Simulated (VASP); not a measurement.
# RbBr (Fm-3m) in VASP: single point with r2SCAN

Aim: the single point of RbBr with r2SCAN.

Program: VASP 6.6.1. These are calculated values, not measurements. Logs are shortened: lines on timing, memory, paths and dates and some standing lists are left out, and cuts for length are marked.

### 1 The cell of the first run

Symmetry: Fm-3m, No. 225, cubic system. Conventional cell: a = 6.922 Å, b = 6.922 Å, c = 6.922 Å, α = 90.00°, β = 90.00°, γ = 90.00°. Rb (site symmetry m-3m) has 6 Br at 3.46 Å within 4.5 Å. Br (site symmetry m-3m) has 6 Rb at 3.46 Å within 4.5 Å.

### 2 Single point, r2SCAN

POSCAR

```
RbBr
1.0
    0.0000000000      3.4608320474      3.4608320474
    3.4608320474      0.0000000000      3.4608320474
    3.4608320474      3.4608320474      0.0000000000
Rb Br
1 1
Direct
    0.0000000000      0.0000000000      0.0000000000
    0.5000000000      0.5000000000      0.5000000000
```

INCAR.step1

```
PREC = Accurate
ENCUT = 550
ISMEAR = 0
SIGMA = 0.01
LREAL = F
LASPH = T
NELM = 120
NBANDS = 15
GGA = PE
ALGO = Normal
EDIFF = 1E-5
LWAVE = T
LCHARG = F
GGA_COMPAT = F
```

INCAR.step2

```
PREC = Accurate
ENCUT = 550
EDIFF = 1E-6
ISMEAR = 0
SIGMA = 0.01
LREAL = F
LASPH = T
NELM = 120
ALGO = Normal
ISIF = 2
LWAVE = F
LCHARG = F
METAGGA = R2SCAN
LMIXTAU = T
NBANDS = 15
ISTART = 1
GGA_COMPAT = F
```

KPOINTS

```
Automatic mesh
0
Gamma
  6 6 6
```

Potentials or basis: VASP PAW PBE potentials, release 64 (Rb_sv, Br).

Started as:

```sh
cat potpaw_PBE.64/Rb_sv/POTCAR potpaw_PBE.64/Br/POTCAR > POTCAR
cp INCAR.step1 INCAR
mpirun -np 1 vasp_std > vasp.out
cp INCAR.step2 INCAR
mpirun -np 1 vasp_std > vasp.out
```

OUTCAR:

```text
PREC = Accurate
   ENCUT = 550
   EDIFF = 1E-6
   ISMEAR = 0
   LREAL = F
   LASPH = T
   NELM = 120
   ISIF = 2
   METAGGA = R2SCAN
   ISTART = 1

 ion  position               nearest neighbor table
   1  0.000  0.000  0.000-   2 3.46   2 3.46   2 3.46   2 3.46   2 3.46   2 3.46
   2  0.500  0.500  0.500-   1 3.46   1 3.46   1 3.46   1 3.46   1 3.46   1 3.46

  LATTYP: Found a face centered cubic cell.
 ALAT       =     6.9216640948

  Lattice vectors:

 A1 = (   0.0000000000,   3.4608320474,   3.4608320474)
 A2 = (   3.4608320474,   0.0000000000,   3.4608320474)
 A3 = (   3.4608320474,   3.4608320474,   0.0000000000)

Analysis of symmetry for initial positions (statically):
=====================================================================
 Subroutine PRICEL returns:
 Original cell was already a primitive cell.

 Routine SETGRP: Setting up the symmetry group for a
 face centered cubic supercell.

 Subroutine GETGRP returns: Found 48 space group operations
 (whereof 48 operations were pure point group operations)
 out of a pool of 48 trial point group operations.

The static configuration has the point symmetry O_h .

Analysis of symmetry for dynamics (positions and initial velocities):
=====================================================================
 Subroutine PRICEL returns:
 Original cell was already a primitive cell.

 Routine SETGRP: Setting up the symmetry group for a
 face centered cubic supercell.

 Subroutine GETGRP returns: Found 48 space group operations
 (whereof 48 operations were pure point group operations)
 out of a pool of 48 trial point group operations.

The dynamic configuration has the point symmetry O_h .

 Subroutine INISYM returns: Found 48 space group operations
 (whereof 48 operations are pure point group operations),
 and found     1 'primitive' translations

----------------------------------------------------------------------------------------

                                     Primitive cell

  volume of cell :      82.9033

  direct lattice vectors                    reciprocal lattice vectors
     0.000000000  3.460832047  3.460832047    -0.144473928  0.144473928  0.144473928
     3.460832047  0.000000000  3.460832047     0.144473928 -0.144473928  0.144473928
     3.460832047  3.460832047  0.000000000     0.144473928  0.144473928 -0.144473928

  length of vectors
     4.894355619  4.894355619  4.894355619     0.250236184  0.250236184  0.250236184

  position of ions in fractional coordinates (direct lattice)
     0.000000000  0.000000000  0.000000000
     0.500000000  0.500000000  0.500000000

  ion indices of the primitive-cell ions
   primitive index   ion index
                 1           1
                 2           2

----------------------------------------------------------------------------------------

 KPOINTS: Automatic mesh

Automatic generation of k-mesh.
 Grid dimensions read from file:
 generate k-points for:    6    6    6

 Generating k-lattice:

  Cartesian coordinates                     Fractional coordinates (reciprocal lattice)
    -0.024078988  0.024078988  0.024078988     0.166666667  0.000000000  0.000000000
     0.024078988 -0.024078988  0.024078988     0.000000000  0.166666667  0.000000000
     0.024078988  0.024078988 -0.024078988     0.000000000  0.000000000  0.166666667

  Length of vectors
     0.041706031  0.041706031  0.041706031

  Shift w.r.t. Gamma in fractional coordinates (k-lattice)
     0.000000000  0.000000000  0.000000000

 Subroutine IBZKPT returns following result:
 ===========================================

 Found     16 irreducible k-points:

 Following reciprocal coordinates:
            Coordinates               Weight
  0.000000  0.000000  0.000000      1.000000
  0.166667  0.000000  0.000000      8.000000
  0.333333  0.000000  0.000000      8.000000
  0.500000  0.000000  0.000000      4.000000
  0.166667  0.166667  0.000000      6.000000
  0.333333  0.166667  0.000000     24.000000
[... 8 lines left out ...]
 -0.333333  0.333333  0.166667     24.000000
 -0.333333  0.500000  0.166667     12.000000
   k-points           NKPTS =     16   k-points in BZ     NKDIM =     16   number of bands    NBANDS=     15
   number of dos      NEDOS =    301   number of ions     NIONS =      2
   total plane-waves  NPLWV =  64000
   dimension x,y,z NGX =    40 NGY =   40 NGZ =   40
   dimension x,y,z NGXF=    80 NGYF=   80 NGZF=   80
   ions per type =               1   1
   NGX,Y,Z   is equivalent  to a cutoff of  13.59, 13.59, 13.59 a.u.
   NGXF,Y,Z  is equivalent  to a cutoff of  27.17, 27.17, 27.17 a.u.
 SYSTEM =  unknown system
   PREC   = accura    normal or accurate (medium, high low for compatibility)
   ISTART =      1    job   : 0-new  1-cont  2-samecut
   ICHARG =      0    charge: 1-file 2-atom 10-const
   ISPIN  =      1    spin polarized calculation?
   LNONCOLLINEAR =      F non collinear calculations
   LSORBIT =      F    spin-orbit coupling
   LASPH  =      T    aspherical Exc in radial PAW
   ENCUT  =  550.0 eV  40.42 Ry    6.36 a.u.   9.36  9.36  9.36*2*pi/ulx,y,z
   NELM   =    120;   NELMIN=  2; NELMDL=  0     # of ELM steps
   EDIFF  = 0.1E-05   stopping-criterion for ELM
   LREAL  =      F    real-space projection
   EDIFFG = 0.1E-04   stopping-criterion for IOM
   NSW    =      0    number of steps for IOM
   IBRION =     -1    ionic relax: 0-MD 1-quasi-New 2-CG
   NFREE  =      0    steps in history (QN), initial steepest desc. (CG)
   ISIF   =      2    stress and relaxation
   ISYM   =      2    0-nonsym 1-usesym 2-fastsym
   POTIM  = 0.5000    time-step for ionic-motion
   TEBEG  =    0.0;   TEEND  =   0.0 temperature during run
   PSTRESS=    0.0 pullay stress
   NELECT =      16.0000    total number of electrons
   NUPDOWN=      -1.0000    fix difference up-down
   EMIN   =  10.00;   EMAX   =-10.00  energy-range for DOS
   EFERMI =   0.00;   METHOD = LEGACY
   ISMEAR =     0;   SIGMA  =   0.01  broadening in eV -4-tet -1-fermi 0-gaus
   EFERMI_NEDOS =   21; number of points for ismear=-14 and -15
   IALGO  =     38    algorithm
   IMIX   =      4    mixing-type and parameters
     AMIX     =   0.40;   BMIX     =  1.00
     AMIX_MAG =   1.60;   BMIX_MAG =  1.00
  volume/ion in A,a.u.               =      41.45       279.73
  Fermi-wavevector in a.u.,A,eV,Ry     =   0.946072  1.787817 12.177931  0.895053
  Thomas-Fermi vector in A             =   2.074035
   LORBIT       =      0    0 simple, 1 ext, 2 COOP (PROOUT), +10 PAW based schemes
   METAGGA = R2SCAN    functional components
   LHFCALC =     F    Hartree Fock is set to
   AEXX    =    0.0000 exact exchange contribution
   IVDW    =     0    specifies the selected vdW correction
   LEPSILON=     F    determine dielectric tensor
   LRPA    =     F    only Hartree local field effects (RPA)
 non-spin polarized calculation
 Gauss-broadening in eV      SIGMA  =   0.01
  energy-cutoff  :      550.00
  volume of cell :       82.90
 maximum number of plane-waves:      2452
 NGX is ok and might be reduce to    40

 number of electron      15.9999999 magnetization

 Free energy of the ion-electron system (eV)
  ---------------------------------------------------
  ext. energy  EPLUGINS =         0.00000000
  ---------------------------------------------------
  free energy    TOTEN  =       -31.15576528 eV

  energy without entropy =      -31.15576528  energy(sigma->0) =      -31.15576528

 E-fermi :  -2.1625     XC(G=0):  -7.5052

 val. band max:       -2.2668938910   @ k =   0.0000   0.0000   0.0000
 cond. band min:       2.6259465843   @ k =   0.0000   0.0000   0.0000
 fundamental gap:      4.8928404753
 Fermi energy:        -2.1625374361

 k-point     1 :       0.0000    0.0000    0.0000
  band No.  band energies     occupation
      1     -27.4851      2.00000
      2     -14.8510      2.00000
      3     -11.0120      2.00000
      4     -11.0120      2.00000
      5     -11.0120      2.00000
      6      -2.2669      2.00000
      7      -2.2669      2.00000
      8      -2.2669      2.00000
      9       2.6259      0.00000
     10       5.6076      0.00000
     11       5.6076      0.00000
     12       5.6076      0.00000
     13       6.6557      0.00000
     14       6.6557      0.00000
     15       8.9981      0.00000

 k-point     2 :       0.1667    0.0000    0.0000
  band No.  band energies     occupation
      1     -27.4830      2.00000
      2     -14.8599      2.00000
      3     -11.0135      2.00000
      4     -11.0135      2.00000
      5     -11.0006      2.00000
      6      -2.5430      2.00000
      7      -2.3523      2.00000
      8      -2.3523      2.00000
      9       3.2391      0.00000
     10       5.4157      0.00000
     11       5.9398      0.00000
     12       5.9398      0.00000
     13       7.0533      0.00000
     14       7.0533      0.00000
     15      10.0535      0.00000

 k-point     3 :       0.3333    0.0000    0.0000
  band No.  band energies     occupation
      1     -27.4788      2.00000
      2     -14.8776      2.00000
      3     -11.0166      2.00000
      4     -11.0166      2.00000
      5     -10.9781      2.00000
      6      -2.9947      2.00000
      7      -2.5134      2.00000
      8      -2.5134      2.00000
      9       4.4372      0.00000
     10       5.5108      0.00000
     11       6.8667      0.00000
     12       6.8667      0.00000
     13       8.0430      0.00000
     14       8.0430      0.00000
     15      10.0050      0.00000
[... 199 lines left out ...]
 k-point    15 :      -0.3333    0.3333    0.1667
  band No.  band energies     occupation
      1     -27.4749      2.00000
      2     -14.8401      2.00000
      3     -11.0981      2.00000
      4     -11.0905      2.00000
      5     -10.9944      2.00000
      6      -2.8684      2.00000
      7      -2.6059      2.00000
      8      -2.5758      2.00000
      9       5.2152      0.00000
     10       5.4392      0.00000
     11       7.0228      0.00000
     12       7.2096      0.00000
     13       8.5853      0.00000
     14       9.3509      0.00000
     15       9.4583      0.00000

 k-point    16 :      -0.3333    0.5000    0.1667
  band No.  band energies     occupation
      1     -27.4744      2.00000
      2     -14.8181      2.00000
      3     -11.1485      2.00000
      4     -11.0999      2.00000
      5     -11.0148      2.00000
      6      -2.6808      2.00000
      7      -2.6482      2.00000
      8      -2.5266      2.00000
      9       4.5161      0.00000
     10       6.1577      0.00000
     11       6.3116      0.00000
     12       7.4213      0.00000
     13       8.4909      0.00000
     14       9.2601      0.00000
     15       9.6706      0.00000

------------------------ aborting loop because EDIFF is reached ----------------------------------------

  FORCE on cell =-STRESS in cart. coord.  units (eV):
  Direction    XX          YY          ZZ          XY          YZ          ZX
  --------------------------------------------------------------------------------------
  -------------------------------------------------------------------------------------
  Total        0.0229313      0.0229313      0.0229313     -0.0000000      0.0000000      0.0000000
  in kB        0.4431666      0.4431666      0.4431666     -0.0000000      0.0000000      0.0000000
  external PRESSURE =       0.4431666 kB  Pullay stress =       0.0000000 kB

 VOLUME and BASIS-vectors are now :
 -----------------------------------------------------------------------------
  energy-cutoff  :      550.00
  volume of cell :       82.90
      direct lattice vectors                 reciprocal lattice vectors
     0.000000000  3.460832047  3.460832047    -0.144473928  0.144473928  0.144473928
     3.460832047  0.000000000  3.460832047     0.144473928 -0.144473928  0.144473928
     3.460832047  3.460832047  0.000000000     0.144473928  0.144473928 -0.144473928

 POSITION                                       TOTAL-FORCE (eV/Angst)
 -----------------------------------------------------------------------------------
      0.00000      0.00000      0.00000        -0.000000      0.000000     -0.000000
      3.46083      3.46083      3.46083         0.000000      0.000000      0.000000
 -----------------------------------------------------------------------------------
    total drift:                                0.000000     -0.000000     -0.000000

  FREE ENERGIE OF THE ION-ELECTRON SYSTEM (eV)
  ---------------------------------------------------
  free  energy   TOTEN  =       -31.1557652837 eV

  energy  without entropy=      -31.1557652837  energy(sigma->0) =      -31.15576528
```

It took 1.7 min on 1 thread of AMD EPYC 7R13 (Zen 3), shared host; peak memory 0.23 GiB.

Results:

```
Free energy            : -31.1558 eV
Pressure               : 0.0 GPa
Band gap on the k mesh : 4.89 eV
```

Caveat: the PAW data sets were made with another functional, which shifts forces and pressure a little. r2SCAN opens gaps a little over a GGA but as a rule still falls short of measured ones.
